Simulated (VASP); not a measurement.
# Ni (Fm-3m) in VASP: single point with PBE

Aim: the single point of Ni with PBE.

Program: VASP 6.6.1. These are calculated values, not measurements. Logs are shortened: lines on timing, memory, paths and dates and some standing lists are left out, and cuts for length are marked.

## 1. The cell of the first run

Symmetry: Fm-3m, No. 225, cubic system. Conventional cell: a = 3.536 Å, b = 3.536 Å, c = 3.536 Å, α = 90.00°, β = 90.00°, γ = 90.00°. Within 3.3 Å of Ni (site symmetry m-3m) lie 12 Ni at 2.50 Å.

## 2. Single point, PBE

INCAR reads:

```
SYSTEM = Ni
PREC = Accurate
ENCUT = 600
EDIFF = 1E-6
ISMEAR = -1
SIGMA = 0.05
LREAL = .FALSE.
LASPH = .TRUE.
NELM = 120
ALGO = Normal
ISIF = 2
LWAVE = .FALSE.
LCHARG = .FALSE.
GGA = PE
ISYM = 0
NBANDS = 17
GGA_COMPAT = .FALSE.
```

KPOINTS reads:

```
Automatic mesh
0
G
  15 9 12
  0 0 0
```

POSCAR reads:

```
Ni
1.0
    0.0000000000     -1.7677500000     -1.7677500000
   -3.5355000000     -1.7677500000     -1.7677500000
    0.0000000000      1.7677500000     -1.7677500000
Ni
2
Direct
    0.0000000000      0.0000000000      0.0000000000
    0.0000000000      0.5000000000      0.5000000000
```

Potentials or basis: VASP PAW PBE potentials, release 64 (Ni).

Run with:

```console
$ cat potpaw_PBE.64/Ni/POTCAR > POTCAR
$ mpirun -np 1 vasp_std > vasp.out
```

OUTCAR:

```text
SYSTEM = Ni
   PREC = Accurate
   ENCUT = 600
   EDIFF = 1E-6
   ISMEAR = -1
   LREAL = .FALSE.
   LASPH = .TRUE.
   NELM = 120
   ISIF = 2
   GGA = PE
   ISYM = 0

 ion  position               nearest neighbor table
   1  0.000  0.000  0.000-   2 2.50   2 2.50   2 2.50   2 2.50   2 2.50   2 2.50   2 2.50   2 2.50

   2  0.000  0.500  0.500-   1 2.50   1 2.50   1 2.50   1 2.50   1 2.50   1 2.50   1 2.50   1 2.50

IMPORTANT INFORMATION: All symmetrisations will be switched off!
NOSYMM: (Re-)initialisation of all symmetry stuff for point group C_1.

----------------------------------------------------------------------------------------

                                     Primitive cell

  volume of cell :      22.0965

  direct lattice vectors                    reciprocal lattice vectors
     0.000000000 -1.767750000 -1.767750000     0.282845425 -0.282845425 -0.282845425
    -3.535500000 -1.767750000 -1.767750000    -0.282845425  0.000000000  0.000000000
     0.000000000  1.767750000 -1.767750000     0.000000000  0.282845425 -0.282845425

  length of vectors
     2.499976025  4.330085493  2.499976025     0.489902647  0.282845425  0.400003836

  position of ions in fractional coordinates (direct lattice)
     0.000000000  0.000000000  0.000000000
     0.000000000  0.500000000  0.500000000

  ion indices of the primitive-cell ions
   primitive index   ion index
                 1           1
                 2           2

----------------------------------------------------------------------------------------

 KPOINTS: Automatic mesh

Automatic generation of k-mesh.
 Grid dimensions read from file:
 generate k-points for:   15    9   12

 Generating k-lattice:

  Cartesian coordinates                     Fractional coordinates (reciprocal lattice)
     0.018856362 -0.018856362 -0.018856362     0.066666667  0.000000000  0.000000000
    -0.031427269  0.000000000  0.000000000     0.000000000  0.111111111  0.000000000
     0.000000000  0.023570452 -0.023570452     0.000000000  0.000000000  0.083333333

  Length of vectors
     0.032660176  0.031427269  0.033333653

  Shift w.r.t. Gamma in fractional coordinates (k-lattice)
     0.000000000  0.000000000  0.000000000

 -----------------------------------------------------------------------------
|                                                                             |
|           W    W    AA    RRRRR   N    N  II  N    N   GGGG   !!!           |
|           W    W   A  A   R    R  NN   N  II  NN   N  G    G  !!!           |
|           W    W  A    A  R    R  N N  N  II  N N  N  G       !!!           |
|           W WW W  AAAAAA  RRRRR   N  N N  II  N  N N  G  GGG   !            |
|           WW  WW  A    A  R   R   N   NN  II  N   NN  G    G                |
|           W    W  A    A  R    R  N    N  II  N    N   GGGG   !!!           |
|                                                                             |
|     Your reciprocal lattice and k-lattice belong to different lattice       |
|     classes:                                                                |
|                                                                             |
|        The reciprocal lattice is simple tetragonal,                         |
|        whereas your k-lattice is simple monoclinic.                         |
|                                                                             |
|     Results are often still useful ...                                      |
|                                                                             |
 -----------------------------------------------------------------------------

 WARNING: IBZKPT: internal override: KBLOWUP is changed to .FALSE.
      ... skipping the blow-up phase ...

 Subroutine IBZKPT returns following result:
 ===========================================

 Found    811 irreducible k-points:

 Following reciprocal coordinates:
            Coordinates               Weight
  0.000000  0.000000  0.000000      1.000000
  0.066667  0.000000  0.000000      2.000000
  0.133333  0.000000  0.000000      2.000000
  0.200000  0.000000  0.000000      2.000000
  0.266667  0.000000  0.000000      2.000000
  0.333333  0.000000  0.000000      2.000000
[... 16 lines left out ...]
 -0.066667  0.111111  0.000000      2.000000
  0.000000  0.222222  0.000000      2.000000
 [... further k-points ...]
   k-points           NKPTS =    811   k-points in BZ     NKDIM =    811   number of bands    NBANDS=     17
   number of dos      NEDOS =    301   number of ions     NIONS =      2
   total plane-waves  NPLWV =  14400
   dimension x,y,z NGX =    20 NGY =   36 NGZ =   20
   dimension x,y,z NGXF=    40 NGYF=   72 NGZF=   40
   ions per type =               2
   NGX,Y,Z   is equivalent  to a cutoff of  13.30, 13.82, 13.30 a.u.
   NGXF,Y,Z  is equivalent  to a cutoff of  26.60, 27.64, 26.60 a.u.
 SYSTEM =  Ni
   PREC   = accura    normal or accurate (medium, high low for compatibility)
   ISTART =      0    job   : 0-new  1-cont  2-samecut
   ICHARG =      2    charge: 1-file 2-atom 10-const
   ISPIN  =      1    spin polarized calculation?
   LNONCOLLINEAR =      F non collinear calculations
   LSORBIT =      F    spin-orbit coupling
   LASPH  =      T    aspherical Exc in radial PAW
   ENCUT  =  600.0 eV  44.10 Ry    6.64 a.u.   4.99  8.65  4.99*2*pi/ulx,y,z
   NELM   =    120;   NELMIN=  2; NELMDL= -5     # of ELM steps
   EDIFF  = 0.1E-05   stopping-criterion for ELM
   LREAL  =      F    real-space projection
   EDIFFG = 0.1E-04   stopping-criterion for IOM
   NSW    =      0    number of steps for IOM
   IBRION =     -1    ionic relax: 0-MD 1-quasi-New 2-CG
   NFREE  =      0    steps in history (QN), initial steepest desc. (CG)
   ISIF   =      2    stress and relaxation
   ISYM   =      0    0-nonsym 1-usesym 2-fastsym
   POTIM  = 0.5000    time-step for ionic-motion
   TEBEG  =    0.0;   TEEND  =   0.0 temperature during run
   PSTRESS=    0.0 pullay stress
   NELECT =      20.0000    total number of electrons
   NUPDOWN=      -1.0000    fix difference up-down
   EMIN   =  10.00;   EMAX   =-10.00  energy-range for DOS
   EFERMI =   0.00;   METHOD = LEGACY
   ISMEAR =    -1;   SIGMA  =   0.05  broadening in eV -4-tet -1-fermi 0-gaus
   EFERMI_NEDOS =   21; number of points for ismear=-14 and -15
   IALGO  =     38    algorithm
   IMIX   =      4    mixing-type and parameters
     AMIX     =   0.40;   BMIX     =  1.00
     AMIX_MAG =   1.60;   BMIX_MAG =  1.00
  volume/ion in A,a.u.               =      11.05        74.56
  Fermi-wavevector in a.u.,A,eV,Ry     =   1.583595  2.992560 34.120303  2.507772
  Thomas-Fermi vector in A             =   2.683341
   LORBIT       =      0    0 simple, 1 ext, 2 COOP (PROOUT), +10 PAW based schemes
   GGA     = PE    functional components
   LHFCALC =     F    Hartree Fock is set to
   AEXX    =    0.0000 exact exchange contribution
   IVDW    =     0    specifies the selected vdW correction
   LEPSILON=     F    determine dielectric tensor
   LRPA    =     F    only Hartree local field effects (RPA)
 non-spin polarized calculation
  energy-cutoff  :      600.00
  volume of cell :       22.10
 maximum number of plane-waves:       756
   NGX =  9   NGY = 17   NGZ =  9

 number of electron      19.9999992 magnetization

 Free energy of the ion-electron system (eV)
  ---------------------------------------------------
  ext. energy  EPLUGINS =         0.00000000
  ---------------------------------------------------
  free energy    TOTEN  =       -10.85309531 eV

  energy without entropy =      -10.79498322  energy(sigma->0) =      -10.82403926

 E-fermi :   8.9683     XC(G=0): -13.1631

 val. band max:        8.9667960566   @ k =  -0.2000   0.4444   0.5000
 cond. band min:       8.9683302623   @ k =  -0.2667  -0.1111   0.3333
 fundamental gap:      0.0015342057
 Fermi energy:         8.9682600562

 k-point     1 :       0.0000    0.0000    0.0000
  band No.  band energies     occupation
      1       0.2388      2.00000
      2       4.7951      2.00000
      3       5.3731      2.00000
      4       7.1636      2.00000
      5       7.1640      2.00000
      6       7.1656      2.00000
[... 9 lines left out ...]
     16      28.7829      0.00000
     17      32.1820      0.00000

 k-point     2 :       0.0667    0.0000    0.0000
  band No.  band energies     occupation
      1       0.4108      2.00000
      2       4.8578      2.00000
      3       5.4280      2.00000
      4       7.1177      2.00000
      5       7.2020      2.00000
      6       7.2040      2.00000
[... 9 lines left out ...]
     16      29.4079      0.00000
     17      32.0729      0.00000

 k-point     3 :       0.1333    0.0000    0.0000
  band No.  band energies     occupation
      1       0.9164      2.00000
      2       5.0359      2.00000
      3       5.5817      2.00000
      4       6.9970      2.00000
      5       7.2944      2.00000
      6       7.2960      2.00000
[... 9 lines left out ...]
     16      29.3871      0.00000
     17      30.0717      0.00000

 k-point     4 :       0.2000    0.0000    0.0000
  band No.  band energies     occupation
      1       1.7186      2.00000
      2       5.2740      2.00000
      3       5.8089      2.00000
      4       6.8570      2.00000
      5       7.3677      2.00000
      6       7.3684      2.00000
[... 9 lines left out ...]
     16      26.0629      0.00000
     17      30.4917      0.00000
[... 343 lines left out ...]
      1       1.4299      2.00000
      2       4.9687      2.00000
      3       5.7306      2.00000
      4       6.8643      2.00000
      5       7.3740      2.00000
      6       7.3844      2.00000
[... 9 lines left out ...]
     16      27.5900      0.00000
     17      30.2921      0.00000

 k-point    23 :      -0.0667    0.1111    0.0000
  band No.  band energies     occupation
      1       0.7563      2.00000
      2       4.8446      2.00000
      3       5.5332      2.00000
      4       7.0055      2.00000
      5       7.2854      2.00000
      6       7.2917      2.00000
[... 9 lines left out ...]
     16      29.5476      0.00000
     17      30.8360      0.00000

 k-point    24 :       0.0000    0.2222    0.0000
  band No.  band energies     occupation
      1       0.8685      2.00000
      2       4.7393      2.00000
      3       5.5675      2.00000
      4       6.9378      2.00000
      5       7.3408      2.00000
      6       7.3426      2.00000
[... 9 lines left out ...]
     16      28.9853      0.00000
     17      31.6072      0.00000

 [... further k-points ...]

------------------------ aborting loop because EDIFF is reached ----------------------------------------

  FORCE on cell =-STRESS in cart. coord.  units (eV):
  Direction    XX          YY          ZZ          XY          YZ          ZX
  --------------------------------------------------------------------------------------
  -------------------------------------------------------------------------------------
  Total       -0.5261681     -0.5424637     -0.5424629     -0.0015469     -0.0027142     -0.0015471
  in kB      -38.1515831    -39.3331511    -39.3330950     -0.1121601     -0.1968045     -0.1121801
  external PRESSURE =     -38.9392764 kB  Pullay stress =       0.0000000 kB

 VOLUME and BASIS-vectors are now :
 -----------------------------------------------------------------------------
  energy-cutoff  :      600.00
  volume of cell :       22.10
      direct lattice vectors                 reciprocal lattice vectors
     0.000000000 -1.767750000 -1.767750000     0.282845425 -0.282845425 -0.282845425
    -3.535500000 -1.767750000 -1.767750000    -0.282845425  0.000000000  0.000000000
     0.000000000  1.767750000 -1.767750000     0.000000000  0.282845425 -0.282845425

 POSITION                                       TOTAL-FORCE (eV/Angst)
 -----------------------------------------------------------------------------------
      0.00000      0.00000      0.00000         0.000001     -0.000000      0.000000
     -1.76775      0.00000     -1.76775        -0.000001      0.000000     -0.000000
 -----------------------------------------------------------------------------------
    total drift:                               -0.000000      0.000000      0.000001

  FREE ENERGIE OF THE ION-ELECTRON SYSTEM (eV)
  ---------------------------------------------------
  free  energy   TOTEN  =       -10.8530953145 eV

  energy  without entropy=      -10.7949832151  energy(sigma->0) =      -10.82403926
```

Wall time 4.2 min (1 thread of Oxide Virtual Turin-like, shared host); peak memory 0.37 GiB.

Results:

| Item | Value |
| --- | --- |
| Free energy | -10.8531 eV |
| Pressure | -3.9 GPa |
| Band gap on the k mesh | zero (bands 10 and 11 overlap by 0.62 eV) |

Caveat: the cell stands under tension; the run has no spin polarisation.
